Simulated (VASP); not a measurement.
Wanted: the native input for a VASP 6.6.1 run.

| Item | Value |
| --- | --- |
| Task | single point |
| Functional | PBEsol |
| Potentials or basis | VASP PAW PBE potentials, release 64 (Nb_sv, H) |
| Cutoff | 520 eV |
| k mesh | 3 × 3 × 3 |
| Occupations | gaussian, width 0.1 eV |
| Spin | no spin polarisation |
| Dipole correction | no |
| Further INCAR settings | LREAL = Auto; ALGO = Normal; EDIFF = 1e-06; NBANDS = 118 |

The structure of Nb16H (a cell with a defect) lies in POSCAR:

```
Nb16H
1.0
    6.6000000000      0.0000000000      0.0000000000
    0.0000000000      6.6000000000      0.0000000000
    0.0000000000      0.0000000000      6.6000000000
Nb H
16 1
Direct
   -0.0003481333      0.0015323831      0.0002415511
    0.4998132766      0.0015274347      0.0002436753
   -0.0004491416      0.5021905448      0.0002447643
    0.0061750286     -0.0058769812      0.5002422255
    0.2497338729      0.2480209818      0.2503380212
    0.4999330042      0.5021856762      0.0002460530
    0.4932534088     -0.0058955134      0.5002411289
    0.7497347326      0.2554403654      0.2437827507
    0.0007113359      0.4997331657      0.5002468815
    0.2497281773      0.7473791784      0.2504611245
    0.2497326265      0.2480233917      0.7501469788
    0.4987582563      0.4997296909      0.5002469686
    0.7497338402      0.7498120616      0.2492473693
    0.7497351277      0.2554543900      0.7567343993
    0.2497269843      0.7473853182      0.7500123019
    0.7497332295      0.7498151987      0.7512403003
    0.7496762734      0.1247398135      0.5002745059
```

One way to write it, as run:

INCAR

```
ALGO     = Normal         # electronic algorithm
EDIFF    = 1E-6           # SCF threshold, eV
ENCUT    = 520            # plane-wave cutoff, eV
GGA      = PS             # functional
ISIF     = 2              # what is computed and relaxed
ISMEAR   = 0              # smearing method
LASPH    = True           # aspherical terms in the spheres
LCHARG   = True           # write CHGCAR
LELF     = True           # ELF
LREAL    = Auto         
LVHAR    = True         
LWAVE    = False          # write WAVECAR
NBANDS   = 118            # bands
NELM     = 100            # most SCF steps
PREC     = Accurate       # precision mode
SIGMA    = 0.1            # smearing width, eV
```

KPOINTS

```
k-points
0
Gamma
  3 3 3
```

Potentials or basis: VASP PAW PBE potentials, release 64 (Nb_sv, H).

Run with:

```sh
$ cat potpaw_PBE.64/Nb_sv/POTCAR potpaw_PBE.64/H/POTCAR > POTCAR
$ mpirun -np 1 vasp_std > vasp.out
```

Results of the run:

| Quantity | Value |
| --- | --- |
| Pressure | -3.9 GPa |
| Largest force | 0.007 eV/Å |

Caveat: the PAW data sets were made with another functional, which shifts forces and pressure a little.

Wall time 34 min on 1 thread of Intel(R) Xeon(R) Platinum 8488C (Sapphire Rapids) (shared host), peak memory 0.52 GiB.
